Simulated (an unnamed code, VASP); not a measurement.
**Two plane-wave programs on Ga4P3N**

```xyz
8
Lattice="5.2140 0.0000 0.0000 0.0000 5.2140 0.0000 0.0000 0.0000 5.2140" Properties=species:S:1:pos:R:3 pbc="T T T"
N     0.0000    0.0000    0.0000
Ga    4.0265    4.0265    4.0265
Ga    1.1874    1.1874    4.0265
Ga    1.1874    4.0265    1.1874
Ga    4.0265    1.1874    1.1874
P     2.6070    2.6070    0.0000
P     2.6070    0.0000    2.6070
P     0.0000    2.6070    2.6070
```

Alike in both runs: task single point; functional PBE; k mesh 6 × 6 × 6; occupations fermi-dirac, width 0.02 eV; no spin polarisation.

```csv
,VASP,unnamed code
version,VASP 6.6.1,unnamed code
potentials or method,"VASP PAW PBE potentials, release 64 (N, Ga_d, P)","plane waves, PAW"
plane-wave cutoff (eV),520,420
valence electrons in the cell,72,72
```

```csv
,VASP,unnamed code,unnamed code less VASP
pressure (GPa),3.1,3.1,0.00
rms of the force components (eV/Å),0.009,0.002,-0.0068
```

How long it took:

|  | VASP | unnamed code |
| --- | --- | --- |
| wall time | not given | 11 s |
| run on | 1 core | 2 threads |
| processor | Intel Xeon Platinum 8559C (Emerald Rapids) | AMD EPYC 7R13 (Zen 3) |
| launch command | `mpirun -np 1 vasp_std > vasp.out` | `dft run input.yaml --threads 2 --pin off --max-ram 20275MiB --backend cpu --events-out ev --progress --plain --runs-dir out` |

Each run was timed once on a shared host, so it is rough. A time includes anything else that the run computed. The unnamed code was a development build. These times show the scale of the cost.
